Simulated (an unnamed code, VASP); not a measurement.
One calculation of Li2O, two programs

```
CELL_PARAMETERS angstrom
0.05196 2.38728 2.34878
2.44299 -0.02016 2.42091
2.44308 2.45950 -0.02025
ATOMIC_POSITIONS crystal
Li 0.30378 0.18148 0.26519
Li 0.73544 0.79078 0.73974
O 0.96078 0.02775 0.99507
```

Change from the starting cell: all atoms moved at random, cell strained at random.

Alike in both runs: task single point; functional PBE; k mesh 8 × 8 × 8; occupations gaussian, width 0.02 eV; no spin polarisation.

|  | VASP | unnamed code |
| --- | --- | --- |
| version | VASP 6.6.1 | unnamed code |
| potentials or method | VASP PAW PBE potentials, release 64 (Li_sv, O), cutoff 520 eV | scalar-relativistic, plane waves, PAW |
| valence electrons in the cell | 12 | 12 |

The unnamed code gave:

* gap on the k mesh at the Fermi level (eV): 4.08
* least direct gap on the mesh (eV): 4.08
* rms of the force components (eV/Å): 0.545

**Question.** What did VASP give for the same quantities?

**Answer.** gap on the k mesh at the Fermi level (eV): 4.10; least direct gap on the mesh (eV): 4.10; rms of the force components (eV/Å): 0.564.

Atom by atom the forces differ by 0.021 eV/Å (rms over components).

Noted on VASP's run: the cutoff is short for stress, so the pressure is rough.
